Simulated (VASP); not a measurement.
Write the native input for VASP 6.6.1 that does the following.

```
Task                   : single point
Functional             : PBE
Potentials or basis    : VASP PAW PBE potentials, release 64 (Ga_d, Te, O)
Cutoff                 : 520 eV
k mesh                 : 6 × 8 × 6
Occupations            : gaussian, width 0.1 eV
Spin                   : no spin polarisation
Dipole correction      : no
Further INCAR settings : ALGO = Normal; EDIFF = 1e-06; NBANDS = 41
```

The structure of Ga4TeO lies in POSCAR:

```
Ga4TeO
1.0
    5.1409635514      0.0000000000      0.5806385530
    0.0000000000      4.4077147251      0.0000000000
   -0.4632486329      0.0000000000      6.1134757850
Ga Te O
4 1 1
Direct
    0.4602291553      0.0000000000      0.7314429978
    0.2530594921      0.5000000000      0.2873404156
    0.7469405079      0.5000000000      0.7126595844
    0.5397708447      0.0000000000      0.2685570022
    1.0000000000      0.0000000000      1.0000000000
    1.0000000000      0.5000000000      0.5000000000
```

The cell was generated, and may not be a known phase.

One way to write it, as run:

INCAR

```
PREC     = Accurate       # precision mode
ENCUT    = 520            # plane-wave cutoff, eV
EDIFF    = 1E-6           # SCF threshold, eV
ISMEAR   = 0              # smearing method
SIGMA    = 0.1            # smearing width, eV
LREAL    = F              # projectors in reciprocal space
LASPH    = T              # aspherical terms in the spheres
NELM     = 100            # most SCF steps
ALGO     = Normal         # electronic algorithm
ISIF     = 2              # what is computed and relaxed
LWAVE    = F              # write WAVECAR
LCHARG   = F              # write CHGCAR
GGA      = PE             # functional
NBANDS   = 41             # bands
```

KPOINTS

```
regular mesh
0
Gamma
  6 8 6
```

Potentials or basis: VASP PAW PBE potentials, release 64 (Ga_d, Te, O).

Command:

```console
$ cat potpaw_PBE.64/Ga_d/POTCAR potpaw_PBE.64/Te/POTCAR potpaw_PBE.64/O/POTCAR > POTCAR
$ mpirun -np 1 vasp_std > vasp.out
```

It gave:

```json
{"Pressure": "0.1 GPa", "Largest force": "0.031 eV/Å", "Band gap on the k mesh": "zero (bands 32 and 33 overlap by 0.90 eV)"}
```

Caveat: spin-orbit coupling is left out, which moves the levels of the heavy elements.

Wall time 5.7 min on 1 thread of Intel(R) Xeon(R) 6975P-C (Granite Rapids) (shared host), peak memory 0.58 GiB.
